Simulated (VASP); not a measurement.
# Fe: relaxation of cell and atoms with PBE

Crystal: Fe.

```
Fe
1.0
     3.59210    0.00000    0.00000
    -1.13585    2.58831    0.00000
     0.39502    0.06535    4.10121
Fe
3
Direct
  0.96713 0.87488 0.46103
  0.95754 0.68845 0.88318
  0.65154 0.01355 0.21194
```

```yaml
Program: VASP 6.6.1
Task: relaxation of cell and atoms
Functional: PBE
Potentials_or_basis: VASP PAW PBE potentials, release 64 (Fe)
Cutoff: 600 eV
k_mesh: 6 × 6 × 4
Occupations: gaussian, width 0.1 eV
Spin: collinear spin, ferromagnetic start
Starting_moments: "[4.0, 4.0, 4.0] μB"
Dipole_correction: no
Further_INCAR_settings: ALGO = Normal; EDIFF = 1e-06; IBRION = 2; EDIFFG = -0.04; NSW = 90; ISIF = 3
```

```yaml
Relaxed_volume: 11.06 Å³/atom
Relaxed_cell: a = 3.411 Å, b = 2.432 Å, c = 5.875 Å, α = 102.06°, β = 72.69°, γ = 134.52°
Space_group_after_relaxing_to_0.05_Å: C2/m (No. 12)
Energy_gained_by_relaxing: 1617.6 meV/atom
Ionic_steps: 58
Pressure_after_relaxing: 0.1 GPa
Largest_force_after_relaxing: 0.033 eV/Å
Net_moment: -2.21 μB per cell
Site_moments: Fe -2.01, +1.82 μB
Valence_electrons_inside_the_program's_atomic_spheres: Fe 7.30, 7.36
```

Forces in eV/Å, atoms in the order of the input:
```
Fe  -0.017  0.015  0.015
Fe   0.018 -0.027  0.003
Fe  -0.002  0.012 -0.018
```

Stress tensor (GPa, compression positive):
```
 0.23 -0.03 -0.18
-0.03  0.07  0.09
-0.18  0.09  0.09
```

Step by step:
| step | energy change (eV) | largest force (eV/Å) | pressure (GPa) | volume (Å³) |
| --- | --- | --- | --- | --- |
| 1 | 0.0000 | 7.3412 | 28.00 | 38.13 |
| 3 | -2.0340 | 1.1112 | -10.39 | 45.12 |
| 5 | -2.6890 | 1.7027 | 2.80 | 38.97 |
| 7 | -3.2955 | 1.7484 | 6.81 | 36.28 |
| 9 | -3.6422 | 0.8807 | -5.48 | 38.23 |
| 11 | -3.4202 | 1.3234 | 15.39 | 33.43 |
| 13 | -4.1675 | 0.7995 | -1.14 | 35.14 |
| 15 | -4.2087 | 0.6212 | -4.73 | 35.73 |
| 17 | -4.3418 | 0.3680 | 4.37 | 33.82 |
| 19 | -4.4064 | 0.4197 | -0.51 | 34.70 |
| 21 | -4.5324 | 0.7000 | -3.08 | 34.87 |
| 23 | -4.6089 | 0.8673 | -4.76 | 34.89 |
| 25 | -4.6595 | 0.8510 | -3.84 | 34.51 |
| 27 | -4.6826 | 0.7802 | -2.31 | 34.10 |
| 29 | -4.7626 | 0.6408 | -0.08 | 33.56 |
| 31 | -4.7919 | 0.4796 | 3.40 | 32.98 |
| 33 | -4.8267 | 0.1759 | -2.44 | 33.92 |
| 35 | -4.8338 | 0.1146 | -0.90 | 33.59 |
| 37 | -4.8362 | 0.0510 | 0.51 | 33.33 |
| 39 | -4.8389 | 0.0661 | -0.39 | 33.42 |
| 41 | -4.8402 | 0.0538 | 0.62 | 33.20 |
| 43 | -4.8421 | 0.0468 | -0.31 | 33.33 |
| 45 | -4.8431 | 0.0543 | -0.20 | 33.31 |
| 47 | -4.8441 | 0.1433 | 2.29 | 32.86 |
| 49 | -4.8460 | 0.0886 | 1.10 | 33.07 |
| 51 | -4.8492 | 0.1190 | 0.77 | 33.11 |
| 53 | -4.8493 | 0.1297 | 0.67 | 33.12 |
| 55 | -4.8518 | 0.0827 | -0.74 | 33.34 |
| 57 | -4.8528 | 0.0455 | 0.20 | 33.17 |
| 58 | -4.8529 | 0.0329 | 0.13 | 33.18 |

Final structure:
```
CELL_PARAMETERS angstrom
3.34621 -0.51222 0.41818
-1.39847 1.96532 -0.31253
1.08666 0.17140 5.77061
ATOMIC_POSITIONS crystal
Fe 0.85981 0.85770 0.52466
Fe 0.19219 0.86107 0.85206
Fe 0.52421 0.85811 0.17942
```

Levels at points of the mesh, in eV from the Fermi level:
Spin up:
| k point | band 7 | band 8 | band 9 | band 10 | band 11 | band 12 | band 13 | band 14 | band 15 | band 16 |
| --- | --- | --- | --- | --- | --- | --- | --- | --- | --- | --- |
| (0.00, 0.00, 0.00) | -1.75 | -1.72 | -1.67 | -0.87 | -0.43 | -0.07 | 0.50 | 0.53 | 1.15 | 1.17 |
| (0.50, 0.00, 0.00) | -1.73 | -1.53 | -1.52 | -1.32 | -0.18 | 0.22 | 0.51 | 0.93 | 1.18 | 1.35 |
| (0.00, 0.50, 0.00) | -1.28 | -0.70 | -0.58 | 0.32 | 0.88 | 1.15 | 1.32 | 1.99 | 2.00 | 3.18 |
| (0.50, 0.50, 0.00) | -1.73 | -1.53 | -1.52 | -1.32 | -0.19 | 0.22 | 0.51 | 0.93 | 1.18 | 1.35 |
| (0.00, 0.00, 0.50) | -1.72 | -1.67 | -1.27 | -0.87 | -0.38 | 0.05 | 0.14 | 1.46 | 1.54 | 1.57 |
| (0.50, 0.00, 0.50) | -1.71 | -1.52 | -1.48 | -1.38 | -0.11 | 0.21 | 0.52 | 0.94 | 1.15 | 1.38 |
| (0.00, 0.50, 0.50) | -1.37 | -0.80 | -0.58 | 0.32 | 0.88 | 1.17 | 1.32 | 1.99 | 2.00 | 3.62 |
| (0.50, 0.50, 0.50) | -1.71 | -1.53 | -1.48 | -1.39 | -0.10 | 0.21 | 0.52 | 0.94 | 1.15 | 1.38 |
Spin down:
```csv
k point,band 10,band 11,band 12,band 13,band 14,band 15,band 16,band 17
"(0.00, 0.00, 0.00)",-1.64,-1.09,-0.95,-0.91,-0.82,-0.41,0.70,0.70
"(0.50, 0.00, 0.00)",-1.65,-1.38,-1.02,-0.24,0.29,0.49,0.85,1.66
"(0.00, 0.50, 0.00)",-0.44,0.33,0.34,0.38,0.73,1.80,3.11,6.30
"(0.50, 0.50, 0.00)",-1.65,-1.38,-1.02,-0.25,0.29,0.49,0.85,1.66
"(0.00, 0.00, 0.50)",-1.33,-1.30,-1.07,-0.93,-0.85,0.91,0.94,1.38
"(0.50, 0.00, 0.50)",-1.66,-1.35,-1.07,-0.16,0.29,0.50,0.85,1.69
"(0.00, 0.50, 0.50)",-0.43,0.33,0.34,0.44,0.73,1.80,3.55,5.92
"(0.50, 0.50, 0.50)",-1.66,-1.35,-1.07,-0.16,0.29,0.50,0.85,1.69
```

Run time: 99 min on 1 thread of Intel(R) Xeon(R) Platinum 8488C (Sapphire Rapids), on a shared host, peak memory 0.31 GiB.

Caveat: the k points lie up to 0.60 Å⁻¹ apart in the final cell.
